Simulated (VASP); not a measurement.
# TlBr (Pm-3m) in VASP: further runs

TlBr is run at these levels: PBE; tasks: single point, relaxation of cell and atoms.

All numbers are computed with VASP 6.6.1; they aren't measurements. Logs are shortened: lines on timing, memory, paths and dates and some standing lists are left out, and cuts for length are marked.

### Step 1. The cell of the first run

The structure is cubic, space group Pm-3m (No. 221). The conventional cell has a = 3.716 Å, b = 3.716 Å, c = 3.716 Å, α = 90.00°, β = 90.00°, γ = 90.00°. Within 4.2 Å of Tl (site symmetry m-3m) lie 8 Br at 3.22 Å and 6 Tl at 3.72 Å. Within 4.2 Å of Br (site symmetry m-3m) lie 8 Tl at 3.22 Å and 6 Br at 3.72 Å.

### Step 2. Single point, PBE

Contents of INCAR:

```
PREC = Accurate
ENCUT = 500
EDIFF = 1E-6
ISMEAR = -1
SIGMA = 0.05
LREAL = False
LASPH = True
NELM = 120
ALGO = Normal
ISIF = 2
LWAVE = False
LCHARG = False
GGA = PE
NBANDS = 17
GGA_COMPAT = False
```

Contents of KPOINTS:

```
Automatic mesh
0
Gamma
  7 7 7
```

Contents of POSCAR:

```
TlBr
1.0
    3.7163260015      0.0000000000      0.0000000000
    0.0000000000      3.7163260015      0.0000000000
    0.0000000000      0.0000000000      3.7163260015
Tl Br
1 1
Direct
    0.0000000000      0.0000000000      0.0000000000
    0.5000000000      0.5000000000      0.5000000000
```

Potentials or basis: VASP PAW PBE potentials, release 64 (Tl_d, Br).

Launch:

```bash
$ cat potpaw_PBE.64/Tl_d/POTCAR potpaw_PBE.64/Br/POTCAR > POTCAR
$ mpirun -np 1 vasp_std > vasp.out
```

OUTCAR:

```text
PREC = Accurate
   ENCUT = 500
   EDIFF = 1E-6
   ISMEAR = -1
   LREAL = False
   LASPH = True
   NELM = 120
   ISIF = 2
   GGA = PE

 ion  position               nearest neighbor table
   1  0.000  0.000  0.000-   2 3.22   2 3.22   2 3.22   2 3.22   2 3.22   2 3.22   2 3.22   2 3.22

   2  0.500  0.500  0.500-   1 3.22   1 3.22   1 3.22   1 3.22   1 3.22   1 3.22   1 3.22   1 3.22

  LATTYP: Found a simple cubic cell.
 ALAT       =     3.7163260015

  Lattice vectors:

 A1 = (   3.7163260015,   0.0000000000,   0.0000000000)
 A2 = (   0.0000000000,   3.7163260015,   0.0000000000)
 A3 = (   0.0000000000,   0.0000000000,   3.7163260015)

Analysis of symmetry for initial positions (statically):
=====================================================================
 Subroutine PRICEL returns:
 Original cell was already a primitive cell.

 Routine SETGRP: Setting up the symmetry group for a
 simple cubic supercell.

 Subroutine GETGRP returns: Found 48 space group operations
 (whereof 48 operations were pure point group operations)
 out of a pool of 48 trial point group operations.

The static configuration has the point symmetry O_h .

Analysis of symmetry for dynamics (positions and initial velocities):
=====================================================================
 Subroutine PRICEL returns:
 Original cell was already a primitive cell.

 Routine SETGRP: Setting up the symmetry group for a
 simple cubic supercell.

 Subroutine GETGRP returns: Found 48 space group operations
 (whereof 48 operations were pure point group operations)
 out of a pool of 48 trial point group operations.

The dynamic configuration has the point symmetry O_h .

 Subroutine INISYM returns: Found 48 space group operations
 (whereof 48 operations are pure point group operations),
 and found     1 'primitive' translations

----------------------------------------------------------------------------------------

                                     Primitive cell

  volume of cell :      51.3265

  direct lattice vectors                    reciprocal lattice vectors
     3.716326002  0.000000000  0.000000000     0.269082960  0.000000000  0.000000000
     0.000000000  3.716326002  0.000000000     0.000000000  0.269082960  0.000000000
     0.000000000  0.000000000  3.716326002     0.000000000  0.000000000  0.269082960

  length of vectors
     3.716326002  3.716326002  3.716326002     0.269082960  0.269082960  0.269082960

  position of ions in fractional coordinates (direct lattice)
     0.000000000  0.000000000  0.000000000
     0.500000000  0.500000000  0.500000000

  ion indices of the primitive-cell ions
   primitive index   ion index
                 1           1
                 2           2

----------------------------------------------------------------------------------------

 KPOINTS: Automatic mesh

Automatic generation of k-mesh.
 Grid dimensions read from file:
 generate k-points for:    7    7    7

 Generating k-lattice:

  Cartesian coordinates                     Fractional coordinates (reciprocal lattice)
     0.038440423  0.000000000  0.000000000     0.142857143  0.000000000  0.000000000
     0.000000000  0.038440423  0.000000000     0.000000000  0.142857143  0.000000000
     0.000000000  0.000000000  0.038440423     0.000000000  0.000000000  0.142857143

  Length of vectors
     0.038440423  0.038440423  0.038440423

  Shift w.r.t. Gamma in fractional coordinates (k-lattice)
     0.000000000  0.000000000  0.000000000

 Subroutine IBZKPT returns following result:
 ===========================================

 Found     20 irreducible k-points:

 Following reciprocal coordinates:
            Coordinates               Weight
  0.000000  0.000000  0.000000      1.000000
  0.142857  0.000000  0.000000      6.000000
  0.285714  0.000000  0.000000      6.000000
  0.428571  0.000000  0.000000      6.000000
  0.142857  0.142857  0.000000     12.000000
  0.285714  0.142857  0.000000     24.000000
[... 12 lines left out ...]
  0.428571  0.428571  0.285714     24.000000
  0.428571  0.428571  0.428571      8.000000
   k-points           NKPTS =     20   k-points in BZ     NKDIM =     20   number of bands    NBANDS=     17
   number of dos      NEDOS =    301   number of ions     NIONS =      2
   total plane-waves  NPLWV =  21952
   dimension x,y,z NGX =    28 NGY =   28 NGZ =   28
   dimension x,y,z NGXF=    56 NGYF=   56 NGZF=   56
   ions per type =               1   1
   NGX,Y,Z   is equivalent  to a cutoff of  12.53, 12.53, 12.53 a.u.
   NGXF,Y,Z  is equivalent  to a cutoff of  25.05, 25.05, 25.05 a.u.
 SYSTEM =  unknown system
   PREC   = accura    normal or accurate (medium, high low for compatibility)
   ISTART =      0    job   : 0-new  1-cont  2-samecut
   ICHARG =      2    charge: 1-file 2-atom 10-const
   ISPIN  =      1    spin polarized calculation?
   LNONCOLLINEAR =      F non collinear calculations
   LSORBIT =      F    spin-orbit coupling
   LASPH  =      T    aspherical Exc in radial PAW
   ENCUT  =  500.0 eV  36.75 Ry    6.06 a.u.   6.78  6.78  6.78*2*pi/ulx,y,z
   NELM   =    120;   NELMIN=  2; NELMDL= -5     # of ELM steps
   EDIFF  = 0.1E-05   stopping-criterion for ELM
   LREAL  =      F    real-space projection
   EDIFFG = 0.1E-04   stopping-criterion for IOM
   NSW    =      0    number of steps for IOM
   IBRION =     -1    ionic relax: 0-MD 1-quasi-New 2-CG
   NFREE  =      0    steps in history (QN), initial steepest desc. (CG)
   ISIF   =      2    stress and relaxation
   ISYM   =      2    0-nonsym 1-usesym 2-fastsym
   POTIM  = 0.5000    time-step for ionic-motion
   TEBEG  =    0.0;   TEEND  =   0.0 temperature during run
   PSTRESS=    0.0 pullay stress
   NELECT =      20.0000    total number of electrons
   NUPDOWN=      -1.0000    fix difference up-down
   EMIN   =  10.00;   EMAX   =-10.00  energy-range for DOS
   EFERMI =   0.00;   METHOD = LEGACY
   ISMEAR =    -1;   SIGMA  =   0.05  broadening in eV -4-tet -1-fermi 0-gaus
   EFERMI_NEDOS =   21; number of points for ismear=-14 and -15
   IALGO  =     38    algorithm
   IMIX   =      4    mixing-type and parameters
     AMIX     =   0.40;   BMIX     =  1.00
     AMIX_MAG =   1.60;   BMIX_MAG =  1.00
  volume/ion in A,a.u.               =      25.66       173.18
  Fermi-wavevector in a.u.,A,eV,Ry     =   1.195743  2.259626 19.453614  1.429800
  Thomas-Fermi vector in A             =   2.331700
   LORBIT       =      0    0 simple, 1 ext, 2 COOP (PROOUT), +10 PAW based schemes
   GGA     = PE    functional components
   LHFCALC =     F    Hartree Fock is set to
   AEXX    =    0.0000 exact exchange contribution
   IVDW    =     0    specifies the selected vdW correction
   LEPSILON=     F    determine dielectric tensor
   LRPA    =     F    only Hartree local field effects (RPA)
 non-spin polarized calculation
  energy-cutoff  :      500.00
  volume of cell :       51.33
 maximum number of plane-waves:      1328
 NGX is ok and might be reduce to    28
   NGX = 13   NGY = 13   NGZ = 13

 number of electron      20.0000005 magnetization

 Free energy of the ion-electron system (eV)
  ---------------------------------------------------
  ext. energy  EPLUGINS =         0.00000000
  ---------------------------------------------------
  free energy    TOTEN  =        -5.18127749 eV

  energy without entropy =       -5.18127748  energy(sigma->0) =       -5.18127749

 E-fermi :   5.4632     XC(G=0):  -9.9796

 val. band max:        4.6197966531   @ k =   0.4286   0.0000   0.0000
 cond. band min:       6.3521855630   @ k =   0.4286   0.4286   0.4286
 fundamental gap:      1.7323889098
 Fermi energy:         5.4631568105

 k-point     1 :       0.0000    0.0000    0.0000
  band No.  band energies     occupation
      1     -10.2916      2.00000
      2      -5.8230      2.00000
      3      -5.8230      2.00000
      4      -5.5032      2.00000
      5      -5.5032      2.00000
      6      -5.5032      2.00000
[... 9 lines left out ...]
     16      18.1699      0.00000
     17      18.5805      0.00000

 k-point     2 :       0.1429    0.0000    0.0000
  band No.  band energies     occupation
      1     -10.2133      2.00000
      2      -5.8184      2.00000
      3      -5.7805      2.00000
      4      -5.5282      2.00000
      5      -5.5282      2.00000
      6      -5.5010      2.00000
[... 9 lines left out ...]
     16      18.3090      0.00000
     17      18.3156      0.00000

 k-point     3 :       0.2857    0.0000    0.0000
  band No.  band energies     occupation
      1     -10.0251      2.00000
      2      -5.8081      2.00000
      3      -5.6927      2.00000
      4      -5.5834      2.00000
      5      -5.5834      2.00000
      6      -5.4962      2.00000
[... 9 lines left out ...]
     16      16.7018      0.00000
     17      18.4649      0.00000

 k-point     4 :       0.4286    0.0000    0.0000
  band No.  band energies     occupation
      1      -9.8591      2.00000
      2      -5.7998      2.00000
      3      -5.6347      2.00000
      4      -5.6265      2.00000
      5      -5.6265      2.00000
      6      -5.4923      2.00000
[... 9 lines left out ...]
     16      18.0597      0.00000
     17      18.3980      0.00000
[... 263 lines left out ...]
      1      -9.5650      2.00000
      2      -5.7292      2.00000
      3      -5.6679      2.00000
      4      -5.5599      2.00000
      5      -5.5453      2.00000
      6      -5.4721      2.00000
[... 9 lines left out ...]
     16      16.6707      0.00000
     17      20.4383      0.00000

 k-point    19 :       0.4286    0.4286    0.2857
  band No.  band energies     occupation
      1      -9.4631      2.00000
      2      -5.7379      2.00000
      3      -5.7195      2.00000
      4      -5.6179      2.00000
      5      -5.5142      2.00000
      6      -5.4134      2.00000
[... 9 lines left out ...]
     16      17.4638      0.00000
     17      21.0399      0.00000

 k-point    20 :       0.4286    0.4286    0.4286
  band No.  band energies     occupation
      1      -9.3385      2.00000
      2      -5.7886      2.00000
      3      -5.7886      2.00000
      4      -5.7333      2.00000
      5      -5.4107      2.00000
      6      -5.4107      2.00000
[... 9 lines left out ...]
     16      18.2198      0.00000
     17      22.5454      0.00000

------------------------ aborting loop because EDIFF is reached ----------------------------------------

  FORCE on cell =-STRESS in cart. coord.  units (eV):
  Direction    XX          YY          ZZ          XY          YZ          ZX
  --------------------------------------------------------------------------------------
  -------------------------------------------------------------------------------------
  Total        3.1791521      3.1791521      3.1791521     -0.0000000      0.0000000      0.0000000
  in kB       99.2385653     99.2385653     99.2385653     -0.0000000      0.0000000      0.0000000
  external PRESSURE =      99.2385653 kB  Pullay stress =       0.0000000 kB

 VOLUME and BASIS-vectors are now :
 -----------------------------------------------------------------------------
  energy-cutoff  :      500.00
  volume of cell :       51.33
      direct lattice vectors                 reciprocal lattice vectors
     3.716326002  0.000000000  0.000000000     0.269082960  0.000000000  0.000000000
     0.000000000  3.716326002  0.000000000     0.000000000  0.269082960  0.000000000
     0.000000000  0.000000000  3.716326002     0.000000000  0.000000000  0.269082960

 POSITION                                       TOTAL-FORCE (eV/Angst)
 -----------------------------------------------------------------------------------
      0.00000      0.00000      0.00000         0.000000      0.000000      0.000000
      1.85816      1.85816      1.85816         0.000000      0.000000      0.000000
 -----------------------------------------------------------------------------------
    total drift:                               -0.000000      0.000000      0.000000

  FREE ENERGIE OF THE ION-ELECTRON SYSTEM (eV)
  ---------------------------------------------------
  free  energy   TOTEN  =        -5.1812774876 eV

  energy  without entropy=       -5.1812774843  energy(sigma->0) =       -5.18127749
```

Wall time 33 s (1 thread of Intel Xeon 8259CL, shared host); peak memory 0.13 GiB.

What came out:

```
Free energy            : -5.1813 eV
Pressure               : 9.9 GPa
Band gap on the k mesh : 1.73 eV (least direct gap 2.01 eV)
```

Caveat: the cell stands under pressure; spin-orbit coupling is left out, which moves the levels of the heavy elements; an odd mesh through Γ misses points on the zone boundary, where band edges can lie.

### Step 3. Single point, PBE

This run uses another cell than the first one, of 28.19 Å³/atom.

Contents of INCAR:

```
ALGO = Normal
EDIFF = 1E-6
ENCUT = 500
GGA = PE
GGA_COMPAT = F
ISIF = 2
ISMEAR = -1
LASPH = T
LCHARG = F
LREAL = F
LWAVE = F
NBANDS = 17
NELM = 120
PREC = Accurate
SIGMA = 0.05
```

Contents of KPOINTS:

```
k-points
0
Gamma
  7 7 7
```

Contents of POSCAR:

```
TlBr
1.0
    3.8346345086      0.0000000000      0.0000000000
    0.0000000000      3.8346345086      0.0000000000
    0.0000000000      0.0000000000      3.8346345086
Tl Br
1 1
Direct
    0.0000000000      0.0000000000      0.0000000000
    0.5000000000      0.5000000000      0.5000000000
```

Potentials or basis: VASP PAW PBE potentials, release 64 (Tl_d, Br).

Launch:

```bash
$ cat potpaw_PBE.64/Tl_d/POTCAR potpaw_PBE.64/Br/POTCAR > POTCAR
$ mpirun -np 1 vasp_std > vasp.out
```

Wall time 36 s (1 thread of Intel Xeon 8259CL, shared host); peak memory 0.13 GiB.

It converged, with:

```
Free energy            : -5.4113 eV
Pressure               : 5.0 GPa
Band gap on the k mesh : 2.14 eV
```

Levels at points of the mesh, in eV from the valence-band top:
```csv
k point,band 8,band 9,band 10,band 11,band 12,band 13
"(0.00, 0.00, 0.00)",-1.61,-1.61,-1.61,6.89,6.89,7.84
```

Caveat: the cell stands under pressure; spin-orbit coupling is left out, which moves the levels of the heavy elements; an odd mesh through Γ misses points on the zone boundary, where band edges can lie.

### Step 4. Single point, PBE

This run uses another cell than the first one, of 30.64 Å³/atom.

Contents of INCAR:

```
SYSTEM = TlBr
  PREC = Accurate
  ENCUT = 500
  EDIFF = 1E-6
  ISMEAR = -1
  SIGMA = 0.05
  LREAL = .FALSE.
  LASPH = .TRUE.
  NELM = 120
  ALGO = Normal
  ISIF = 2
  LWAVE = .FALSE.
  LCHARG = .FALSE.
  GGA = PE
  NBANDS = 17
  GGA_COMPAT = .FALSE.
```

Contents of KPOINTS:

```
Automatic mesh
0
G
  7 7 7
  0 0 0
```

Contents of POSCAR:

```
TlBr
1.0
    3.9423893710      0.0000000000      0.0000000000
    0.0000000000      3.9423893710      0.0000000000
    0.0000000000      0.0000000000      3.9423893710
Tl Br
1 1
Direct
    0.0000000000      0.0000000000      0.0000000000
    0.5000000000      0.5000000000      0.5000000000
```

Launch:

```bash
$ cat potpaw_PBE.64/Tl_d/POTCAR potpaw_PBE.64/Br/POTCAR > POTCAR
$ mpirun -np 1 vasp_std > vasp.out
```

Wall time 39 s (1 thread of Intel Xeon 8259CL, shared host); peak memory 0.15 GiB.

Results (log left out):

```yaml
Free_energy: -5.5149 eV
Pressure: 2.0 GPa
Band_gap_on_the_k_mesh: 2.26 eV
```

Levels at points of the mesh, in eV from the valence-band top:
```tsv
k point	band 8	band 9	band 10	band 11	band 12	band 13
(0.00, 0.00, 0.00)	-1.25	-1.25	-1.25	7.11	7.11	7.51
```

Caveat: spin-orbit coupling is left out, which moves the levels of the heavy elements; an odd mesh through Γ misses points on the zone boundary, where band edges can lie.

[end of part 1 of 2]
